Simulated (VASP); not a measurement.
Write the native input for VASP 6.6.1 that does the following.

```yaml
Task: single point
Functional: PBEsol
Potentials_or_basis: VASP PAW PBE potentials, release 64 (Ag)
Cutoff: 520 eV
k_mesh: 18 × 18 × 14
Occupations: gaussian, width 0.1 eV
Spin: no spin polarisation
Dipole_correction: no
Further_INCAR_settings: ALGO = Fast; EDIFF = 1e-06; NBANDS = 18
```

The structure of Ag lies in POSCAR:

```
Ag
1.0
    2.0880346136      2.0880346136      0.0000000000
   -2.0880346136      2.0880346136      0.0000000000
    0.0000000000      0.0000000000      3.8683810762
Ag
2
Direct
    0.0000000000      0.0000000000      0.0000000000
    0.5000000000      0.5000000000      0.5000000000
```

This cell differs from its parent crystal: biaxial strain in the a-b plane: +3.0 %, then relaxed in part.

These files were run (other wordings do the same):

INCAR

```
SYSTEM = Ag
PREC = Accurate
ENCUT = 520
EDIFF = 1E-6
ISMEAR = 0
SIGMA = 0.1
LREAL = .False.
LASPH = .True.
NELM = 60
ALGO = Fast
ISIF = 2
LWAVE = .False.
LCHARG = .False.
GGA = PS
NBANDS = 18
```

KPOINTS

```
regular mesh
0
Gamma
  18 18 14
  0 0 0
```

Potentials or basis: VASP PAW PBE potentials, release 64 (Ag).

Launch:

```console
$ cat potpaw_PBE.64/Ag/POTCAR > POTCAR
$ mpirun -np 1 vasp_std > vasp.out
```

Results of the run:

- Pressure: -1.6 GPa
- Band gap on the k mesh: zero (bands 11 and 12 overlap by 9.49 eV)

Caveat: the cell differs from its parent crystal (biaxial strain in the a-b plane: +3.0 %, then relaxed in part); the PAW data sets were made with another functional, which shifts forces and pressure a little.

It took 56 s on 1 thread of Intel(R) Xeon(R) 6975P-C (Granite Rapids), with other jobs on the host, peak memory 0.32 GiB.
